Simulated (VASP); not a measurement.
Crystal: Mg3Zn13O16.

```
O Mg Zn
1.0
     8.51097    0.00000    0.00000
     0.00000    8.51097    0.00000
     0.00000    0.00000    8.51097
O Mg Zn
32 6 26
Direct
  0.25050 0.99560 0.00408
  0.24651 0.99893 0.50180
  0.24826 0.49636 0.00280
  0.24757 0.50304 0.50228
  0.74699 0.99806 0.00306
  0.74887 0.99928 0.50184
  0.74649 0.49710 0.00163
  0.74877 0.49493 0.49782
  0.99448 0.24954 0.99528
  0.00083 0.24951 0.49861
  0.00184 0.74870 0.99583
  0.99932 0.74815 0.49901
  0.50237 0.24720 0.00100
  0.50013 0.24887 0.50519
  0.49768 0.75344 0.00366
  0.50711 0.74981 0.49946
  0.00443 0.00089 0.24757
  0.99943 0.99860 0.74443
  0.00332 0.50389 0.25077
  0.00239 0.49769 0.74706
  0.50300 0.99460 0.24683
  0.49517 0.99439 0.75199
  0.49929 0.49987 0.25065
  0.50132 0.50094 0.74806
  0.24703 0.24543 0.24745
  0.24910 0.24738 0.75289
  0.25199 0.74902 0.25297
  0.24852 0.75259 0.75188
  0.75218 0.25223 0.25318
  0.75110 0.25025 0.75189
  0.75033 0.75028 0.25018
  0.75210 0.75056 0.74706
  0.00374 0.00389 0.99381
  0.50378 0.49887 0.99970
  0.24911 0.74979 0.50088
  0.99967 0.25061 0.74861
  0.00215 0.74675 0.24842
  0.50028 0.25456 0.74798
  0.99501 0.99669 0.49864
  0.99787 0.49428 0.99894
  0.99738 0.49782 0.50075
  0.49752 0.00179 0.00111
  0.49636 0.00234 0.49859
  0.50233 0.49826 0.50357
  0.24647 0.24683 0.99691
  0.25432 0.24954 0.49787
  0.24879 0.75058 0.00115
  0.75164 0.24908 0.99744
  0.75549 0.24905 0.49825
  0.75254 0.75281 0.99777
  0.74836 0.74913 0.50318
  0.24936 0.99847 0.24515
  0.25136 0.99939 0.75236
  0.24629 0.50351 0.25144
  0.24480 0.49906 0.74993
  0.74874 0.00116 0.25126
  0.75210 0.99715 0.75021
  0.75242 0.50065 0.25137
  0.74774 0.50232 0.75017
  0.00202 0.24628 0.25328
  0.00161 0.74765 0.74822
  0.49733 0.24907 0.24502
  0.49880 0.75228 0.24854
  0.50128 0.75046 0.75197
```

```yaml
Program: VASP 6.6.1
Task: relaxation of volume and atoms at fixed shape
Functional: PBEsol
Potentials_or_basis: VASP PAW PBE potentials, release 64 (O, Mg, Zn)
Cutoff: 700 eV
k_mesh: 1 × 1 × 1, shifted
Occupations: fermi-dirac, width 0.05 eV
Spin: no spin polarisation
```

At the start: pressure 1.3 GPa; volume 9.63 Å³/atom.

Question: How do energy, volume and symmetry change on relaxing?

Answer: Over 10 steps the energy falls by 8.6 meV/atom and the volume is 9.67 Å³/atom (+0.4 %); space group P1 (No. 1, to 0.1 Å) before and after.

Step by step:
```
step  energy change (eV)  largest force (eV/Å)  pressure (GPa)  volume (Å³)
   1              0.0000                0.8092            1.32       616.51
   2             -0.4104                0.3506           -1.18       623.64
   3             -0.4304                0.2547           -1.79       625.58
   4             -0.5160                0.1376            0.63       617.07
   5             -0.5163                0.1385            0.52       617.50
   6             -0.5395                0.0734            0.12       618.68
   7             -0.5419                0.0844           -0.02       619.18
   8             -0.5468                0.0547           -0.03       619.23
   9             -0.5484                0.0501           -0.05       619.29
  10             -0.5500                0.0253            0.05       618.97
```

Final structure:
```
O Mg Zn
1.0
     8.52229    0.00000    0.00000
     0.00000    8.52229    0.00000
     0.00000    0.00000    8.52229
O Mg Zn
32 6 26
Direct
  0.24799 0.99898 0.99967
  0.24987 0.99669 0.49954
  0.25181 0.49962 0.00045
  0.25065 0.50191 0.50043
  0.75158 0.99897 0.99984
  0.74997 0.99928 0.49964
  0.74765 0.49993 0.00032
  0.74951 0.49956 0.49963
  0.99925 0.24673 0.99653
  0.00090 0.24923 0.50128
  0.00064 0.75166 0.00219
  0.00242 0.74926 0.49759
  0.50026 0.25193 0.99733
  0.49932 0.24964 0.50224
  0.49948 0.74745 0.00031
  0.49797 0.74937 0.50010
  0.99927 0.99679 0.24656
  0.99986 0.00219 0.75218
  0.00024 0.50095 0.24918
  0.99944 0.49697 0.75003
  0.50022 0.00012 0.24929
  0.50022 0.00181 0.75065
  0.49973 0.49887 0.24774
  0.50023 0.49700 0.75300
  0.24957 0.24893 0.24972
  0.25006 0.24946 0.74955
  0.24783 0.74946 0.25296
  0.24958 0.74920 0.74741
  0.75054 0.24972 0.25032
  0.74978 0.24964 0.74875
  0.75203 0.74926 0.25065
  0.75028 0.74943 0.74943
  0.99972 0.99915 0.99940
  0.49970 0.49982 0.00088
  0.25057 0.74917 0.50044
  0.99975 0.24971 0.74877
  0.99976 0.74869 0.24979
  0.49990 0.24907 0.74967
  0.00000 0.99909 0.49937
  0.99970 0.49901 0.99954
  0.00013 0.49938 0.49948
  0.49950 0.99942 0.00012
  0.49976 0.99939 0.50003
  0.50001 0.49931 0.50042
  0.24981 0.24927 0.99975
  0.25013 0.24927 0.49968
  0.24980 0.74923 0.00033
  0.74972 0.24934 0.99952
  0.74980 0.24941 0.49965
  0.75016 0.74949 0.00013
  0.74996 0.74929 0.49986
  0.24964 0.99894 0.24978
  0.24952 0.99936 0.74976
  0.24999 0.49941 0.25050
  0.25005 0.49917 0.75042
  0.75010 0.99948 0.24965
  0.74981 0.99945 0.74978
  0.74992 0.49922 0.25008
  0.74941 0.49919 0.75015
  0.00014 0.24887 0.24924
  0.00005 0.74925 0.74958
  0.50013 0.24953 0.24958
  0.50025 0.74952 0.25035
  0.50001 0.74938 0.75049
```

Caveat: the PAW data sets were made with another functional, which shifts forces and pressure a little.

The PBEsol cell relaxation behind this (64 atoms in its input) needed 63 min on one MPI rank of Intel Xeon 6975P-C (Granite Rapids). Command: `mpirun -np 1 vasp_std > vasp.out`. The host was shared with other jobs.
